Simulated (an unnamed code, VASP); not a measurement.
# F in VASP and in the unnamed code

```
F
1.0
     0.00000    2.33193    2.33193
     2.33193    0.00000    2.33193
     2.33193    2.33193    0.00000
F
2
Cartesian
  -0.5830 -0.5830 -0.5830
  0.5830 0.5830 0.5830
```

Change from the starting cell: volume scaled by 1, PAW files.

Alike in both runs: task single point; functional LDA; k mesh 14 × 14 × 14; occupations fermi-dirac, width 0.1 eV; no spin polarisation.

```csv
,VASP,unnamed code
version,VASP 6.6.1,unnamed code
potentials or method,"VASP PAW LDA potentials, release 64 (F)","PAW with the unnamed code's default frozen-core files, scalar-relativistic"
plane-wave cutoff (eV),520,420
valence electrons in the cell,14,14
```

The unnamed code gave:

```
pressure (GPa) : 0.0
```

Question: What did VASP give for the same quantities?

Answer: Pressure (GPa): -0.5.

LDA's correlation is that of Perdew and Zunger in VASP and of Perdew and Wang (1992) in the unnamed code.

Run times:

- unnamed code: 1.8 s of wall time on 1 thread of an Arm Neoverse V2, started by `dft run input.yaml --threads 1 --pin off --max-ram 2048MiB --backend cpu --events-out ev --progress --plain --runs-dir out`.

Each run was timed once on a shared host, so it is rough. A run may also have computed things that aren't shown. The unnamed code was a development build. These times show the scale of the cost.
